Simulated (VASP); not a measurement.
C: single point with PBE

The system is C.

```xyz
12
Lattice="2.5158 0.0000 0.0000 -1.2579 2.1788 0.0000 0.0000 0.0000 26.2498" Properties=species:S:1:pos:R:3 pbc="T T T"
C     0.0000    0.0000   24.0857
C     0.0000    1.4525   24.0857
C     0.0000    0.0000   19.6640
C     0.0000    1.4525   19.6640
C     1.2579    0.7263    6.5858
C     0.0000    0.0000    6.5858
C     1.2579    0.7263    2.1641
C     0.0000    0.0000    2.1641
C     0.0000    1.4525   15.3358
C     1.2579    0.7263   15.3357
C     0.0000    1.4525   10.9141
C     1.2579    0.7263   10.9140
```

This cell differs from its parent crystal: biaxial strain in the a-b plane: +2.0 %, then relaxed in part.

```json
{
 "Program": "VASP 6.6.1",
 "Task": "single point",
 "Functional": "PBE",
 "Potentials or basis": "VASP PAW PBE potentials, release 64 (C)",
 "Cutoff": "520 eV",
 "k mesh": "18 × 18 × 2",
 "Occupations": "gaussian, width 0.01 eV",
 "Spin": "no spin polarisation"
}
```

| Item | Value |
| --- | --- |
| Pressure | -11.2 GPa |

Stress tensor (GPa, compression positive):
```
-16.74   0.00   0.00
  0.00 -16.74   0.00
  0.00   0.00  -0.04
```

Wall time 5.6 min on 1 thread of Intel(R) Xeon(R) Platinum 8559C (Emerald Rapids), with other jobs on the host, peak memory 0.4 GiB.

Caveat: the cell differs from its parent crystal (biaxial strain in the a-b plane: +2.0 %, then relaxed in part); the stress differs along the axes, from -17 to -0 GPa; this functional lacks dispersion, which binds layers or chains, so the pressure and a relaxed spacing across them are unreliable.
